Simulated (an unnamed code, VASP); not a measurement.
# Ta2Al3Sn in VASP and in the unnamed code

```
CELL_PARAMETERS angstrom
3.82980 0.00000 0.00000
0.00000 3.82980 0.00000
0.00000 0.00000 6.37062
ATOMIC_POSITIONS crystal
Ta 0.50000 0.00000 0.26714
Ta 0.00000 0.50000 0.73286
Al 0.00000 0.00000 0.00000
Al 0.50000 0.00000 0.67563
Al 0.00000 0.50000 0.32437
Sn 0.50000 0.50000 0.00000
```

Change from the starting cell: species swapped into the Mn3CoAs2 type (P-4m2, No. 115).

Alike in both runs: task single point; functional PBE; k mesh 4 × 4 × 4; occupations gaussian, width 0.1 eV; no spin polarisation.

```csv
,VASP,unnamed code
version,VASP 6.6.1,unnamed code
potentials or method,"VASP PAW PBE potentials, release 64 (Ta_pv, Al, Sn_d)","scalar-relativistic, plane waves, PAW"
plane-wave cutoff (eV),520,420
valence electrons in the cell,45,49
```

```tsv
	VASP	unnamed code	unnamed code less VASP
gap on the k mesh at the Fermi level (eV)	none	none	-
rms of the force components (eV/Å)	2.246	2.246	-0.0005
```

Atom by atom the forces differ by 0.000 eV/Å (rms over components). A gap of «none» marks a metal or a gap that the smearing closes. With one functional, cell and mesh, what is left measures potentials, basis and numerics. VASP's potentials hold 45 valence electrons a cell and the unnamed code's 49, so a difference there can come from the potentials and not from the codes.

The k mesh is coarse, so the values compare programs but aren't converged. Spin-orbit coupling is off throughout.

Cost of the runs:

- unnamed code: 5.6 s of wall time on 1 thread of an Intel Xeon Platinum 8259CL (Skylake/Cascade Lake), started by `dft run input.yaml --threads 1 --pin off --max-ram 2560MiB --backend cpu --events-out ev --progress --plain --runs-dir out`.

Each run was timed once on a host shared with other jobs, which can slow it. A time includes anything else that the run computed. The unnamed code was a development build. These times show the scale of the cost.
